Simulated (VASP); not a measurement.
Input of a VASP 6.6.1 run:

File INCAR:

```
ALGO = Normal ; EDIFF = 1E-6
ENCUT = 520 ; GGA = CA
ISIF = 2 ; ISMEAR = 0
ISYM = 0 ; LASPH = True
LCHARG = False ; LREAL = False
LWAVE = False ; NBANDS = 16
NELM = 80 ; PREC = Accurate
SIGMA = 0.05
```

Contents of KPOINTS:

```
k-points
0
Gamma
  12 12 10
```

POSCAR

```
BP
1.0
    0.0000000000     -2.2690000000     -2.2690000000
   -2.2690000000      0.0000000000     -2.2690000000
    2.2690000000      2.2690000000     -4.5380000000
B P
2 2
Direct
    0.5000000000      0.5000000000      0.5000000000
    0.0000000000      0.0000000000      0.0000000000
    0.3750000000      0.3750000000      0.8750000000
    0.8750000000      0.8750000000      0.3750000000
```

Potentials or basis: VASP PAW LDA potentials, release 64 (B, P).

Launch:

```sh
$ cat potpaw_LDA.64/B/POTCAR potpaw_LDA.64/P/POTCAR > POTCAR
$ mpirun -np 1 vasp_std > vasp.out
```

(1) Estimate the pressure.

(2) Predict the band gap on the k mesh.

Results:

(1) -5.3 GPa.

(2) 1.19 eV.

Caveat: the cell stands under tension.

Run time: the LDA single point behind this (4 atoms in its input) took 3.8 min of wall time on one MPI rank of Intel Xeon Platinum 8375C (Ice Lake). The host was shared with other jobs, which can slow a run.
